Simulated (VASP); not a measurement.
# B3N2 (P6/mmm) in VASP: notebook

Runs on B3N2. Level: PBE. Tasks: relaxation of cell and atoms, single point.

Everything below comes from runs of VASP 6.6.1. Logs are shortened: lines on timing, memory, paths and dates and some standing lists are left out, and cuts for length are marked.

## Step 1: The cell of the first run

Symmetry: P6/mmm, No. 191, hexagonal system. Conventional cell: a = 3.333 Å, b = 3.333 Å, c = 8.446 Å, α = 90.00°, β = 90.00°, γ = 120.00°. Within 2.2 Å of B (site symmetry mmm) lie 4 B at 1.67 Å. Within 1.5 Å of N (site symmetry 6mm) lie 1 N at 1.10 Å.

The cell was generated, and may not be a known phase.

## Step 2: Relaxation of cell and atoms, PBE

Contents of INCAR:

```
PREC     = Accurate       # precision mode
ENCUT    = 1330           # plane-wave cutoff, eV
EDIFF    = 1E-7           # SCF threshold, eV
ISMEAR   = 0              # smearing method
SIGMA    = 0.1            # smearing width, eV
LREAL    = False          # projectors in reciprocal space
LASPH    = True           # aspherical terms in the spheres
NELM     = 120            # most SCF steps
ALGO     = Normal         # electronic algorithm
ISIF     = 3              # what is computed and relaxed
LWAVE    = False          # write WAVECAR
LCHARG   = False          # write CHGCAR
GGA      = PE             # functional
IBRION   = 2              # ionic algorithm
NSW      = 100            # ionic steps
EDIFFG   = -0.01          # ionic threshold
GGA_COMPAT= False        
NELMIN   = 4
```

Contents of KPOINTS:

```
regular mesh
0
Gamma
  12 12 6
```

Contents of POSCAR:

```
B3N2
1.0
    3.3332242036      0.0000000000      0.0000000000
   -1.6666121018      2.8866568369      0.0000000000
    0.0000000000      0.0000000000      8.4460012247
B N
3 2
Direct
    0.5000000000      0.0000000000      0.0000000000
    0.0000000000      0.5000000000      0.0000000000
    0.5000000000      0.5000000000      0.0000000000
    0.0000000000      0.0000000000      0.4347696563
    0.0000000000      0.0000000000      0.5652303437
```

Potentials or basis: VASP PAW PBE potentials, release 64 (B_h, N_h).

Command:

```console
> cat potpaw_PBE.64/B_h/POTCAR potpaw_PBE.64/N_h/POTCAR > POTCAR
> mpirun -np 1 vasp_std > vasp.out
```

OUTCAR:

```text
PREC = Accurate
   ENCUT = 1330
   EDIFF = 1E-7
   ISMEAR = 0
   LREAL = False
   LASPH = True
   NELM = 120
   ISIF = 3
   GGA = PE
   IBRION = 2
   NSW = 100
   EDIFFG = -0.01
   NELMIN = 4

 ion  position               nearest neighbor table
   1  0.500  0.000  0.000-
   2  0.000  0.500  0.000-
   3  0.500  0.500  0.000-
   4  0.000  0.000  0.435-   5 1.10
   5  0.000  0.000  0.565-   4 1.10

  LATTYP: Found a hexagonal cell.
 ALAT       =     3.3332242036
 C/A-ratio  =     2.5338833240

  Lattice vectors:

 A1 = (   3.3332242036,   0.0000000000,   0.0000000000)
 A2 = (  -1.6666121018,   2.8866568369,   0.0000000000)
 A3 = (   0.0000000000,   0.0000000000,   8.4460012247)

Analysis of symmetry for initial positions (statically):
=====================================================================
 Subroutine PRICEL returns:
 Original cell was already a primitive cell.

 Routine SETGRP: Setting up the symmetry group for a
 hexagonal supercell.

 Subroutine GETGRP returns: Found 24 space group operations
 (whereof 24 operations were pure point group operations)
 out of a pool of 24 trial point group operations.

The static configuration has the point symmetry D_6h.

Analysis of symmetry for dynamics (positions and initial velocities):
=====================================================================
 Subroutine PRICEL returns:
 Original cell was already a primitive cell.

 Routine SETGRP: Setting up the symmetry group for a
 hexagonal supercell.

 Subroutine GETGRP returns: Found 24 space group operations
 (whereof 24 operations were pure point group operations)
 out of a pool of 24 trial point group operations.

The dynamic configuration has the point symmetry D_6h.

 Subroutine INISYM returns: Found 24 space group operations
 (whereof 24 operations are pure point group operations),
 and found     1 'primitive' translations

----------------------------------------------------------------------------------------

                                     Primitive cell

  volume of cell :      81.2664

  direct lattice vectors                    reciprocal lattice vectors
     3.333224204  0.000000000  0.000000000     0.300009822  0.173210751  0.000000000
    -1.666612102  2.886656837  0.000000000     0.000000000  0.346421503  0.000000000
     0.000000000  0.000000000  8.446001225     0.000000000  0.000000000  0.118399225

  length of vectors
     3.333224204  3.333224204  8.446001225     0.346421503  0.346421503  0.118399225

  position of ions in fractional coordinates (direct lattice)
     0.500000000  0.000000000  0.000000000
     0.000000000  0.500000000  0.000000000
     0.500000000  0.500000000  0.000000000
     0.000000000  0.000000000  0.434769656
     0.000000000  0.000000000  0.565230344

  ion indices of the primitive-cell ions
   primitive index   ion index
                 1           1
                 2           2
                 3           3
                 4           4
                 5           5

----------------------------------------------------------------------------------------

 KPOINTS: regular mesh

Automatic generation of k-mesh.
 Grid dimensions read from file:
 generate k-points for:   12   12    6

 Generating k-lattice:

  Cartesian coordinates                     Fractional coordinates (reciprocal lattice)
     0.025000818  0.014434229  0.000000000     0.083333333  0.000000000  0.000000000
     0.000000000  0.028868459  0.000000000     0.000000000  0.083333333  0.000000000
     0.000000000  0.000000000  0.019733204     0.000000000  0.000000000  0.166666667

  Length of vectors
     0.028868459  0.028868459  0.019733204

  Shift w.r.t. Gamma in fractional coordinates (k-lattice)
     0.000000000  0.000000000  0.000000000

 Subroutine IBZKPT returns following result:
 ===========================================

 Found     76 irreducible k-points:

 Following reciprocal coordinates:
            Coordinates               Weight
  0.000000  0.000000  0.000000      1.000000
  0.083333  0.000000  0.000000      6.000000
  0.166667  0.000000  0.000000      6.000000
  0.250000  0.000000  0.000000      6.000000
  0.333333 -0.000000  0.000000      6.000000
  0.416667  0.000000  0.000000      6.000000
[... 16 lines left out ...]
  0.250000  0.000000  0.166667     12.000000
  0.333333 -0.000000  0.166667     12.000000
 [... further k-points ...]
   k-points           NKPTS =     76   k-points in BZ     NKDIM =     76   number of bands    NBANDS=     13
   number of dos      NEDOS =    301   number of ions     NIONS =      5
   total plane-waves  NPLWV = 160000
   dimension x,y,z NGX =    40 NGY =   40 NGZ =  100
   dimension x,y,z NGXF=    80 NGYF=   80 NGZF=  200
   ions per type =               3   2
   NGX,Y,Z   is equivalent  to a cutoff of  19.95, 19.95, 19.68 a.u.
   NGXF,Y,Z  is equivalent  to a cutoff of  39.90, 39.90, 39.37 a.u.
 SYSTEM =  unknown system
   PREC   = accura    normal or accurate (medium, high low for compatibility)
   ISTART =      0    job   : 0-new  1-cont  2-samecut
   ICHARG =      2    charge: 1-file 2-atom 10-const
   ISPIN  =      1    spin polarized calculation?
   LNONCOLLINEAR =      F non collinear calculations
   LSORBIT =      F    spin-orbit coupling
   LASPH  =      T    aspherical Exc in radial PAW
   ENCUT  = 1330.0 eV  97.75 Ry    9.89 a.u.   9.91  9.91 25.12*2*pi/ulx,y,z
   NELM   =    120;   NELMIN=  4; NELMDL= -5     # of ELM steps
   EDIFF  = 0.1E-06   stopping-criterion for ELM
   LREAL  =      F    real-space projection
   EDIFFG = -.1E-01   stopping-criterion for IOM
   NSW    =    100    number of steps for IOM
   IBRION =      2    ionic relax: 0-MD 1-quasi-New 2-CG
   NFREE  =      1    steps in history (QN), initial steepest desc. (CG)
   ISIF   =      3    stress and relaxation
   ISYM   =      2    0-nonsym 1-usesym 2-fastsym
   POTIM  = 0.5000    time-step for ionic-motion
   TEBEG  =    0.0;   TEEND  =   0.0 temperature during run
   PSTRESS=    0.0 pullay stress
   NELECT =      19.0000    total number of electrons
   NUPDOWN=      -1.0000    fix difference up-down
   EMIN   =  10.00;   EMAX   =-10.00  energy-range for DOS
   EFERMI =   0.00;   METHOD = LEGACY
   ISMEAR =     0;   SIGMA  =   0.10  broadening in eV -4-tet -1-fermi 0-gaus
   EFERMI_NEDOS =   21; number of points for ismear=-14 and -15
   IALGO  =     38    algorithm
   IMIX   =      4    mixing-type and parameters
     AMIX     =   0.40;   BMIX     =  1.00
     AMIX_MAG =   1.60;   BMIX_MAG =  1.00
  volume/ion in A,a.u.               =      16.25       109.68
  Fermi-wavevector in a.u.,A,eV,Ry     =   1.008531  1.905847 13.838948  1.017134
  Thomas-Fermi vector in A             =   2.141403
   LORBIT       =      0    0 simple, 1 ext, 2 COOP (PROOUT), +10 PAW based schemes
   GGA     = PE    functional components
   LHFCALC =     F    Hartree Fock is set to
   AEXX    =    0.0000 exact exchange contribution
   IVDW    =     0    specifies the selected vdW correction
   LEPSILON=     F    determine dielectric tensor
   LRPA    =     F    only Hartree local field effects (RPA)
 conjugate gradient relaxation of ions
 non-spin polarized calculation
 Gauss-broadening in eV      SIGMA  =   0.10
  energy-cutoff  :     1330.00
  volume of cell :       81.27
 maximum number of plane-waves:      8988
 NGX is ok and might be reduce to    40

--------------------------------------- Ionic step        1  -------------------------------------------

 number of electron      19.0000000 magnetization

 Free energy of the ion-electron system (eV)
  ---------------------------------------------------
  ext. energy  EPLUGINS =         0.00000000
  ---------------------------------------------------
  free energy    TOTEN  =       -34.10421294 eV

  energy without entropy =      -34.08925110  energy(sigma->0) =      -34.09673202

------------------------ aborting loop because EDIFF is reached ----------------------------------------

  FORCE on cell =-STRESS in cart. coord.  units (eV):
  Direction    XX          YY          ZZ          XY          YZ          ZX
  --------------------------------------------------------------------------------------
  -------------------------------------------------------------------------------------
  Total        0.0197753      0.0197753      0.1879438      0.0000000      0.0000000     -0.0000000
  in kB        0.3898718      0.3898718      3.7053378      0.0000000      0.0000000     -0.0000000
  external PRESSURE =       1.4950271 kB  Pullay stress =       0.0000000 kB
[... 98 lines left out ...]
  FREE ENERGIE OF THE ION-ELECTRON SYSTEM (eV)
  ---------------------------------------------------
  free  energy   TOTEN  =       -34.1042427348 eV

  energy  without entropy=      -34.0892868853  energy(sigma->0) =      -34.09676481

 E-fermi :   0.0265     XC(G=0):  -7.5570

 val. band max:        0.0228220883   @ k =   0.3333   0.2500   0.1667
 cond. band min:       0.0386488780   @ k =   0.3333   0.2500   0.3333
 fundamental gap:      0.0158267897
 Fermi energy:         0.0265052738

 k-point     1 :       0.0000    0.0000    0.0000
  band No.  band energies     occupation
      1     -23.0177      2.00000
      2     -11.9871      2.00000
      3      -8.5598      2.00000
      4      -6.0304      2.00000
      5      -5.7421      2.00000
      6      -5.7421      2.00000
      7      -5.3809      2.00000
      8      -3.5693      2.00000
      9      -0.1782      1.99621
     10      -0.1782      1.99621
     11       4.1219      0.00000
     12       4.1219      0.00000
     13       6.0874      0.00000
[... 356 lines left out ...]
      2     -10.7286      2.00000
      3      -8.2323      2.00000
      4      -7.4739      2.00000
      5      -6.7550      2.00000
      6      -5.9375      2.00000
      7      -4.8634      2.00000
      8      -2.8784      2.00000
      9      -1.8792      2.00000
     10      -0.4728      2.00000
     11       2.7999      0.00000
     12       3.8228      0.00000
     13       3.8849      0.00000

 [... further k-points ...]

[... ionic steps 4 to 21 ...]

--------------------------------------- Ionic step       22  -------------------------------------------

 number of electron      19.0000000 magnetization

------------------------ aborting loop because EDIFF is reached ----------------------------------------
[... 73 lines left out ...]
--------------------------------------- Ionic step       24  -------------------------------------------

 number of electron      19.0000000 magnetization

 Free energy of the ion-electron system (eV)
  ---------------------------------------------------
  ext. energy  EPLUGINS =         0.00000000
  ---------------------------------------------------
  free energy    TOTEN  =       -34.10707253 eV

  energy without entropy =      -34.09230426  energy(sigma->0) =      -34.09968839

 E-fermi :  -0.1672     XC(G=0):  -7.3753

 val. band max:       -0.1720993065   @ k =   0.3333   0.2500   0.0000
 cond. band min:      -0.1671275861   @ k =   0.3333   0.2500   0.1667
 fundamental gap:      0.0049717205
 Fermi energy:        -0.1671804148

 k-point     1 :       0.0000    0.0000    0.0000
  band No.  band energies     occupation
      1     -23.2385      2.00000
      2     -12.1890      2.00000
      3      -8.7676      2.00000
      4      -6.2316      2.00000
      5      -5.9588      2.00000
      6      -5.9588      2.00000
      7      -5.5952      2.00000
      8      -3.7859      2.00000
      9      -0.3744      1.99662
     10      -0.3744      1.99662
     11       3.9121      0.00000
     12       3.9121      0.00000
     13       5.6665      0.00000
[... 400 lines left out ...]
  FREE ENERGIE OF THE ION-ELECTRON SYSTEM (eV)
  ---------------------------------------------------
  free  energy   TOTEN  =       -34.1070725342 eV

  energy  without entropy=      -34.0923042553  energy(sigma->0) =      -34.09968839

 reached required accuracy - stopping structural energy minimisation
```

Wall time 44 min (1 thread of Intel Xeon Platinum 8259CL at 2.50GHz (Skylake/Cascade Lake), shared host); peak memory 0.63 GiB.

What came out:

- Free energy: -34.1071 eV
- Relaxed volume: 16.95 Å³/atom
- Relaxed cell: a = 3.334 Å, b = 3.334 Å, c = 8.801 Å, α = 90.00°, β = 90.00°, γ = 120.00°
- Space group after relaxing (to 0.1 Å): P6/mmm (No. 191)
- Energy gained by relaxing: 0.6 meV/atom
- Ionic steps: 24
- Pressure after relaxing: 0.0 GPa
- Band gap on the k mesh: zero (an odd number of electrons rules out a gap without spin polarisation)

The path:
| step | energy change (eV) | largest force (eV/Å) | pressure (GPa) | volume (Å³) |
| --- | --- | --- | --- | --- |
| 1 | 0.0000 | 0.0678 | 0.15 | 81.27 |
| 2 | 0.0043 | 1.1178 | -0.74 | 81.44 |
| 3 | 0.0000 | 0.0259 | 0.08 | 81.28 |
| 4 | -0.0001 | 0.0280 | 0.05 | 81.39 |
| 5 | -0.0004 | 0.0329 | -0.03 | 81.70 |
| 6 | -0.0007 | 0.0366 | -0.20 | 82.34 |
| 7 | -0.0008 | 0.0092 | -0.17 | 82.37 |
| 8 | -0.0009 | 0.0777 | -0.09 | 82.46 |
| 9 | -0.0010 | 0.2541 | 0.07 | 82.64 |
| 10 | -0.0010 | 0.2542 | 0.07 | 82.64 |
| 11 | -0.0011 | 0.2548 | 0.08 | 82.67 |
| 12 | -0.0012 | 0.2569 | 0.09 | 82.72 |
| 13 | -0.0013 | 0.2609 | 0.12 | 82.82 |
| 14 | -0.0016 | 0.2712 | 0.18 | 83.02 |
| 15 | -0.0019 | 0.2975 | 0.29 | 83.41 |
| 16 | -0.0019 | 0.3744 | 0.54 | 84.20 |
| 17 | -0.0024 | 0.0411 | 0.29 | 84.50 |
| 18 | -0.0024 | 0.0109 | 0.32 | 84.46 |
| 19 | -0.0025 | 0.0053 | 0.30 | 84.48 |
| 20 | -0.0027 | 0.0095 | 0.21 | 84.55 |
| 21 | -0.0028 | 0.0392 | 0.04 | 84.68 |
| 22 | -0.0029 | 0.0474 | 0.00 | 84.72 |
| 23 | -0.0028 | 0.1016 | 0.08 | 84.74 |
| 24 | -0.0029 | 0.0004 | 0.02 | 84.73 |

Final structure:
```
CELL_PARAMETERS angstrom
3.33405 0.00000 0.00000
-1.66703 2.88738 0.00000
0.00000 0.00000 8.80120
ATOMIC_POSITIONS crystal
B 0.50000 0.00000 0.00000
B 0.00000 0.50000 0.00000
B 0.50000 0.50000 0.00000
N 0.00000 0.00000 0.43738
N 0.00000 0.00000 0.56263
```

Caveat: this functional lacks dispersion, which binds layers or chains, so the pressure and a relaxed spacing across them are unreliable; an odd number of electrons without spin polarisation forces a metal; a magnetic or distorted state may lie lower.

## Step 3: Single point, PBE

Contents of INCAR:

```
ALGO = Normal ; EDIFF = 1E-6
ENCUT = 600 ; GGA = PE
GGA_COMPAT = False ; ISIF = 2
ISMEAR = 0 ; LASPH = True
LCHARG = False ; LREAL = False
LWAVE = False ; NBANDS = 30
NELM = 120 ; PREC = Accurate
SIGMA = 0.2
```

Contents of KPOINTS:

```
k-points
0
Gamma
  6 4 4
```

Contents of POSCAR:

```
B3N2
1.0
    1.6680779532     -2.8891957660      0.0000000000
   -5.0042338598     -2.8891957660      0.0000000000
    0.0000000000      0.0000000000     -9.2018840875
B N
6 4
Direct
    0.2500000000      0.7500000000      0.0000000000
    0.7500000000      0.2500000000      0.0000000000
    0.5000000000      1.0000000000      0.0000000000
    0.0000000000      0.5000000000      0.0000000000
    0.7500000000      0.7500000000      0.0000000000
    0.2500000000      0.2500000000      0.0000000000
    0.0000000000      0.0000000000      0.5598750700
    0.5000000000      0.5000000000      0.5598750700
    0.0000000000      0.0000000000      0.4401249300
    0.5000000000      0.5000000000      0.4401249300
```

Potentials or basis: VASP PAW PBE potentials, release 64 (B, N).

Command:

```console
> cat potpaw_PBE.64/B/POTCAR potpaw_PBE.64/N/POTCAR > POTCAR
> mpirun -np 1 vasp_std > vasp.out
```

Wall time 4 min (1 thread of Intel Xeon 8481C, shared host); peak memory 0.42 GiB.

Results (log left out):

* Free energy: -67.9714 eV
* Pressure: 0.8 GPa
* Largest force: 1.674 eV/Å
* Band gap on the k mesh: zero (bands 19 and 20 overlap by 2.13 eV)

Forces on the atoms (eV/Å):
```
B    0.000  0.000  0.000
B    0.000  0.000  0.000
B    0.000  0.000  0.000
B    0.000  0.000  0.000
B    0.000  0.000  0.000
B    0.000  0.000  0.000
N    0.000  0.000 -1.674
N    0.000  0.000 -1.674
N    0.000  0.000  1.674
N    0.000  0.000  1.674
```

Stress tensor (GPa, compression positive):
```
-0.27  0.31  0.00
 0.31 -0.63  0.00
 0.00  0.00  3.18
```

Levels at points of the mesh, in eV from the Fermi level:
| k point | band 16 | band 17 | band 18 | band 19 | band 20 | band 21 | band 22 | band 23 |
| --- | --- | --- | --- | --- | --- | --- | --- | --- |
| (0.00, 0.00, 0.00) | -3.61 | -0.78 | -0.75 | -0.41 | -0.40 | 1.49 | 2.23 | 3.59 |
| (0.50, 0.00, 0.00) | -4.88 | -0.99 | -0.99 | 1.38 | 1.38 | 2.37 | 2.37 | 2.54 |
| (0.00, 0.50, 0.00) | -2.81 | -2.43 | -2.43 | -0.61 | -0.61 | 2.98 | 2.98 | 3.74 |
| (0.50, 0.50, 0.00) | -3.62 | -0.78 | -0.78 | -0.75 | -0.75 | 1.50 | 1.50 | 2.23 |
| (0.00, 0.00, 0.50) | -3.61 | -0.78 | -0.74 | -0.41 | -0.40 | 1.50 | 2.19 | 3.59 |
| (0.50, 0.00, 0.50) | -4.91 | -0.98 | -0.98 | 1.38 | 1.38 | 2.39 | 2.39 | 2.50 |
| (0.00, 0.50, 0.50) | -2.79 | -2.43 | -2.43 | -0.61 | -0.61 | 2.94 | 2.94 | 3.74 |
| (0.50, 0.50, 0.50) | -3.62 | -0.78 | -0.78 | -0.74 | -0.74 | 1.51 | 1.51 | 2.19 |

Caveat: the standard files for N, O and F lose accuracy on very short bonds; this functional lacks dispersion, which binds layers or chains, so the pressure and a relaxed spacing across them are unreliable; forces of over 1 eV/Å act on the atoms, so gaps and moduli don't describe the material at rest.

The gap in the log of VASP goes by the Fermi energy; the results here count the filled bands.